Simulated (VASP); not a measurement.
A run of VASP 6.6.1 is set up as follows.

INCAR

```
ALGO = Normal
EDIFF = 1E-6
ENCUT = 520
GGA = PE
ISIF = 2
ISMEAR = -1
LASPH = True
LCHARG = False
LREAL = False
LWAVE = False
NBANDS = 10
NELM = 60
PREC = Accurate
SIGMA = 0.1
```

KPOINTS

```
k-points
0
Gamma
  8 8 8
```

File POSCAR:

```
Co
1.0
    0.0000000000      1.7289085811      1.7289085811
    1.7289085811      0.0000000000      1.7289085811
    1.7289085811      1.7289085811      0.0000000000
Co
1
Direct
    0.0000000000      0.0000000000      0.0000000000
```

Potentials or basis: VASP PAW PBE potentials, release 64 (Co).

Run with:

```sh
$ cat potpaw_PBE.64/Co/POTCAR > POTCAR
$ mpirun -np 1 vasp_std > vasp.out
```

What does it give for the pressure?

-0.2 GPa.

Caveat: the k points lie up to 0.39 Å⁻¹ apart; the run has no spin polarisation. Spin polarisation is off, so any magnetic state and its effect on volume and gap are missing.

The PBE single point behind this took 7.8 s of wall time on one MPI rank of AMD EPYC 7R13. The host was shared, so the time is rough.
